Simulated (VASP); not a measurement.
Write the native input for VASP 6.6.1 that does the following.

- Task: single point
- Functional: PBE
- Potentials or basis: VASP PAW PBE potentials, release 64 (Si, Mo_sv, P)
- Cutoff: 500 eV
- k mesh: 5 × 5 × 5
- Occupations: gaussian, width 0.2 eV
- Spin: no spin polarisation
- Dipole correction: no
- Further INCAR settings: ALGO = Normal; EDIFF = 1e-06; NBANDS = 24

The structure of SiMoP3 lies in POSCAR:

```
SiMoP3
1.0
   -2.3537402490      2.2661172832      5.2910781831
    2.3537402490     -2.2661172832      5.2910781831
    2.3537402490      2.2661172832     -5.2910781831
Si Mo P
1 1 3
Direct
    0.0000000000      0.5000000000      0.5000000000
    0.0000000000      0.0000000000      0.0000000000
    0.7747733270      0.7747733270      0.0000000000
    0.5000000000      0.0000000000      0.5000000000
    0.2252266730      0.2252266730      0.0000000000
```

The cell was generated, and may not be a known phase.

One way to write it, as run:

INCAR

```
SYSTEM = SiMoP3
PREC     = Accurate       ! precision mode
ENCUT    = 500            ! plane-wave cutoff, eV
EDIFF    = 1E-6           ! SCF threshold, eV
ISMEAR   = 0              ! smearing method
SIGMA    = 0.2            ! smearing width, eV
LREAL    = .False.        ! projectors in reciprocal space
LASPH    = .True.         ! aspherical terms in the spheres
NELM     = 120            ! most SCF steps
ALGO     = Normal         ! electronic algorithm
ISIF     = 2              ! what is computed and relaxed
LWAVE    = .False.        ! write WAVECAR
LCHARG   = .True.         ! write CHGCAR
GGA      = PE             ! functional
LELF     = .True.         ! ELF
LVHAR    = .True.       
NBANDS   = 24             ! bands
GGA_COMPAT= .False.
```

KPOINTS

```
Automatic mesh
0
Gamma
  5 5 5
  0 0 0
```

Potentials or basis: VASP PAW PBE potentials, release 64 (Si, Mo_sv, P).

The run is started by

```bash
$ cat potpaw_PBE.64/Si/POTCAR potpaw_PBE.64/Mo_sv/POTCAR potpaw_PBE.64/P/POTCAR > POTCAR
$ mpirun -np 1 vasp_std > vasp.out
```

Results of the run:

```json
{"Pressure": "0.1 GPa", "Band gap on the k mesh": "zero (an odd number of electrons rules out a gap without spin polarisation)"}
```

Caveat: an odd number of electrons without spin polarisation forces a metal; a magnetic or distorted state may lie lower.

Wall time 81 s on 1 thread of Intel(R) Xeon(R) Processor (Emerald Rapids), on a shared host, peak memory 0.34 GiB.
